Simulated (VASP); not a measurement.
InPt3, 4 atoms in the cell. Symmetry: Pm-3m, No. 221, cubic system. The conventional cell has a = 4.016 Å, b = 4.016 Å, c = 4.016 Å, α = 90.00°, β = 90.00°, γ = 90.00°. Within 3.7 Å of In (site symmetry m-3m) lie 12 Pt at 2.84 Å. Within 3.7 Å of Pt (site symmetry 4/mmm) lie 4 In at 2.84 Å and 8 Pt at 2.84 Å. 

| Property | Result |
| --- | --- |
| Program | VASP 6.6.1 |
| Task | single point |
| Functional | r2SCAN |
| Potentials or basis | VASP PAW PBE potentials, release 64 (In_d, Pt_sv_GW) |
| Cutoff | 630 eV |
| k mesh | 8 × 8 × 8 |
| Occupations | fermi-dirac, width 0.1 eV |
| Spin | no spin polarisation |
| Dipole correction | no |
| Further INCAR settings | ALGO = Normal; EDIFF = 1e-06; NBANDS = 42 |

Potentials or basis: VASP PAW PBE potentials, release 64 (In_d, Pt_sv_GW).

Launch:

```bash
$ cat potpaw_PBE.64/In_d/POTCAR potpaw_PBE.64/Pt_sv_GW/POTCAR > POTCAR
$ cp INCAR.step1 INCAR
$ mpirun -np 1 vasp_std > vasp.out
$ cp INCAR.step2 INCAR
$ mpirun -np 1 vasp_std > vasp.out
```

Hardware: 1 thread of Intel(R) Xeon(R) Platinum 8259CL CPU @ 2.50GHz (Skylake/Cascade Lake) (shared host).

How long does it take, and how much memory?

Wall time 6.2 min on 1 thread of Intel(R) Xeon(R) Platinum 8259CL CPU @ 2.50GHz (Skylake/Cascade Lake), on a shared host, peak memory 0.29 GiB. Counts: k points 35.
